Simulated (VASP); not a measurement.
# Be2CdO3 (P6/mmm) in VASP: notebook, part 2 of 2

VASP 6.6.1.

**3. Single point, PBE**

This run uses another cell than the first one, of 8.78 Å³/atom.

INCAR reads:

```
PREC     = Accurate       # precision mode
ENCUT    = 700            # plane-wave cutoff, eV
EDIFF    = 1E-6           # SCF threshold, eV
ISMEAR   = 0              # smearing method
SIGMA    = 0.15           # smearing width, eV
LREAL    = False          # projectors in reciprocal space
LASPH    = True           # aspherical terms in the spheres
NELM     = 120            # most SCF steps
ALGO     = Normal         # electronic algorithm
ISIF     = 2              # what is computed and relaxed
LWAVE    = False          # write WAVECAR
LCHARG   = False          # write CHGCAR
GGA      = PE             # functional
NBANDS   = 30             # bands
GGA_COMPAT= False
```

KPOINTS reads:

```
Automatic mesh
0
Gamma
  3 3 3
```

POSCAR reads:

```
Be2CdO3
1.0
    4.9349133001     -0.0000000033      0.0000000000
   -2.4674566472      4.2737602850      0.0000000000
    0.0000000000      0.0000000000      2.4968818085
Be Cd O
2 1 3
Direct
    0.3333333333      0.6666666667      0.5000000000
    0.6666666667      0.3333333333      0.5000000000
    0.0000000000      0.0000000000      0.5000000000
    0.5000000000      0.0000000000      0.0000000000
    0.0000000000      0.5000000000      0.0000000000
    0.5000000000      0.5000000000      0.0000000000
```

Potentials or basis: VASP PAW PBE potentials, release 64 (Be, Cd_sv_GW, O).

Started as:

```sh
$ cat potpaw_PBE.64/Be/POTCAR potpaw_PBE.64/Cd_sv_GW/POTCAR potpaw_PBE.64/O/POTCAR > POTCAR
$ mpirun -np 1 vasp_std > vasp.out
```

OUTCAR:

```text
PREC = Accurate
   ENCUT = 700
   EDIFF = 1E-6
   ISMEAR = 0
   LREAL = False
   LASPH = True
   NELM = 120
   ISIF = 2
   GGA = PE

 ion  position               nearest neighbor table
   1  0.333  0.667  0.500-   4 1.89   4 1.89   5 1.89   5 1.89   6 1.89   6 1.89
   2  0.667  0.333  0.500-   4 1.89   4 1.89   5 1.89   5 1.89   6 1.89   6 1.89
   3  0.000  0.000  0.500-
   4  0.500  0.000  0.000-   1 1.89   2 1.89   1 1.89   2 1.89
   5  0.000  0.500  0.000-   1 1.89   2 1.89   1 1.89   2 1.89
   6  0.500  0.500  0.000-   1 1.89   2 1.89   1 1.89   2 1.89

  LATTYP: Found a hexagonal cell.
 ALAT       =     4.9349133001
 C/A-ratio  =     0.5059626495

  Lattice vectors:

 A1 = (   4.9349133001,  -0.0000000033,   0.0000000000)
 A2 = (  -2.4674566472,   4.2737602850,   0.0000000000)
 A3 = (   0.0000000000,   0.0000000000,   2.4968818085)

Analysis of symmetry for initial positions (statically):
=====================================================================
 Subroutine PRICEL returns:
 Original cell was already a primitive cell.

 Routine SETGRP: Setting up the symmetry group for a
 hexagonal supercell.

 Subroutine GETGRP returns: Found 24 space group operations
 (whereof 24 operations were pure point group operations)
 out of a pool of 24 trial point group operations.

The static configuration has the point symmetry D_6h.

Analysis of symmetry for dynamics (positions and initial velocities):
=====================================================================
 Subroutine PRICEL returns:
 Original cell was already a primitive cell.

 Routine SETGRP: Setting up the symmetry group for a
 hexagonal supercell.

 Subroutine GETGRP returns: Found 24 space group operations
 (whereof 24 operations were pure point group operations)
 out of a pool of 24 trial point group operations.

The dynamic configuration has the point symmetry D_6h.
[... 107 lines left out ...]
     AMIX     =   0.40;   BMIX     =  1.00
     AMIX_MAG =   1.60;   BMIX_MAG =  1.00
  volume/ion in A,a.u.               =       8.78        59.23
  Fermi-wavevector in a.u.,A,eV,Ry     =   1.518199  2.868980 31.360453  2.304928
  Thomas-Fermi vector in A             =   2.627352
   LORBIT       =      0    0 simple, 1 ext, 2 COOP (PROOUT), +10 PAW based schemes
   GGA     = PE    functional components
   LHFCALC =     F    Hartree Fock is set to
   AEXX    =    0.0000 exact exchange contribution
   IVDW    =     0    specifies the selected vdW correction
   LEPSILON=     F    determine dielectric tensor
   LRPA    =     F    only Hartree local field effects (RPA)
 non-spin polarized calculation
 Gauss-broadening in eV      SIGMA  =   0.15
  energy-cutoff  :      700.00
  volume of cell :       52.66
 maximum number of plane-waves:      2249
 NGX is ok and might be reduce to    42
   NGX = 21   NGY = 21   NGZ = 11

 number of electron      42.0000007 magnetization

 Free energy of the ion-electron system (eV)
  ---------------------------------------------------
  ext. energy  EPLUGINS =         0.00000000
  ---------------------------------------------------
  free energy    TOTEN  =       -29.83900546 eV

  energy without entropy =      -29.78892340  energy(sigma->0) =      -29.81396443

 E-fermi :   6.0655     XC(G=0): -11.9018

 val. band max:        6.0518511740   @ k =   0.0000   0.0000   0.3333
 cond. band min:       6.2105986336   @ k =   0.3333   0.0000   0.0000
 fundamental gap:      0.1587474596
 Fermi energy:         6.0654989808

 k-point     1 :       0.0000    0.0000    0.0000
  band No.  band energies     occupation
      1     -96.9316      2.00000
      2     -57.9787      2.00000
      3     -57.9295      2.00000
      4     -57.9295      2.00000
      5     -13.2959      2.00000
      6     -11.3080      2.00000
[... 187 lines left out ...]
     29      18.8710      0.00000
     30      18.8710      0.00000

------------------------ aborting loop because EDIFF is reached ----------------------------------------

  FORCE on cell =-STRESS in cart. coord.  units (eV):
  Direction    XX          YY          ZZ          XY          YZ          ZX
  --------------------------------------------------------------------------------------
  -------------------------------------------------------------------------------------
  Total        0.0942868      0.0942868     -0.0661658     -0.0000000      0.0000000      0.0000000
  in kB        2.8686244      2.8686244     -2.0130575     -0.0000000      0.0000000      0.0000000
  external PRESSURE =       1.2413971 kB  Pullay stress =       0.0000000 kB

 VOLUME and BASIS-vectors are now :
 -----------------------------------------------------------------------------
  energy-cutoff  :      700.00
  volume of cell :       52.66
      direct lattice vectors                 reciprocal lattice vectors
     4.934913300 -0.000000003  0.000000000     0.202637805  0.116992991  0.000000000
    -2.467456647  4.273760285  0.000000000     0.000000000  0.233985983  0.000000000
     0.000000000  0.000000000  2.496881808     0.000000000  0.000000000  0.400499534

 POSITION                                       TOTAL-FORCE (eV/Angst)
 -----------------------------------------------------------------------------------
      0.00000      2.84917      1.24844        -0.000000      0.000000      0.000000
      2.46746      1.42459      1.24844         0.000000     -0.000000      0.000000
      0.00000      0.00000      1.24844         0.000000      0.000000      0.000000
      2.46746     -0.00000      0.00000         0.000000      0.000000      0.000000
     -1.23373      2.13688      0.00000         0.000000      0.000000      0.000000
      1.23373      2.13688      0.00000         0.000000      0.000000      0.000000
 -----------------------------------------------------------------------------------
    total drift:                               -0.000000      0.000000      0.000000

  FREE ENERGIE OF THE ION-ELECTRON SYSTEM (eV)
  ---------------------------------------------------
  free  energy   TOTEN  =       -29.8390054606 eV

  energy  without entropy=      -29.7889233987  energy(sigma->0) =      -29.81396443
```

Wall time 17 s (1 thread of Intel Xeon Platinum 8559C (Emerald Rapids), shared host); peak memory 0.23 GiB.

What came out:

| Quantity | Value |
| --- | --- |
| Free energy | -29.8390 eV |
| Pressure | 0.1 GPa |
| Band gap on the k mesh | zero (bands 21 and 22 overlap by 0.02 eV) |

Levels at points of the mesh, in eV from the Fermi level:
| k point | band 17 | band 18 | band 19 | band 20 | band 21 | band 22 | band 23 | band 24 | band 25 | band 26 |
| --- | --- | --- | --- | --- | --- | --- | --- | --- | --- | --- |
| (0.00, 0.00, 0.00) | -1.59 | -0.86 | -0.86 | -0.67 | -0.15 | -0.15 | 7.77 | 7.96 | 7.96 | 8.25 |

Caveat: the k points lie up to 0.84 Å⁻¹ apart, too coarse for converged energies, forces and pressures; semilocal functionals underestimate gaps, and a narrow one can read as zero.

The gap in the log of VASP goes by the Fermi energy; the results here count the filled bands.